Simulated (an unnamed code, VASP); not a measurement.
**MnIr in VASP and in the unnamed code**

```xyz
2
Lattice="2.6318 0.0000 0.0000 0.0000 2.6318 0.0000 0.0000 0.0000 3.5173" Properties=species:S:1:pos:R:3 pbc="T T T"
Mn    1.3159    1.3159    1.7586
Ir    0.0000    0.0000    0.0000
```

Change from the starting cell: volume scaled by 0.9, LAPW.

Alike in both runs: task single point; functional PBEsol; k mesh 14 × 14 × 11; occupations fermi-dirac, width 0.03 eV; collinear spin.

|  | VASP | unnamed code |
| --- | --- | --- |
| version | VASP 6.6.1 | unnamed code |
| potentials or method | VASP PAW PBE potentials, release 64 (Mn_pv, Ir), cutoff 520 eV | all-electron LAPW, scalar-relativistic |

```tsv
	VASP	unnamed code	unnamed code less VASP
pressure (GPa)	6.9	6.4	-0.57
traceless stress, the component that is largest in VASP (GPa)	6.63	6.81	+0.180
net moment per atom (μB)	0.50	0.49	-0.002
size of the moment on the site where the two differ most (μB)	0.11	0.09	-0.023
```

VASP's potentials were made for PBE, not for PBEsol. Site moments also hang on the region over which each program counts them. The unnamed code ran all-electron here, and VASP with PAW potentials.

Spin-orbit coupling is off throughout.

Time and hardware:

- unnamed code: 291 s of wall time on 1 thread of an Arm Neoverse V1, started by `dft run input.yaml --threads 1 --pin off --max-ram 3072MiB --backend cpu --events-out ev --progress --plain --runs-dir out`.

Each time is that of a single run on a shared host, so it is rough. A time includes anything else that the run computed. The unnamed code was a development build.
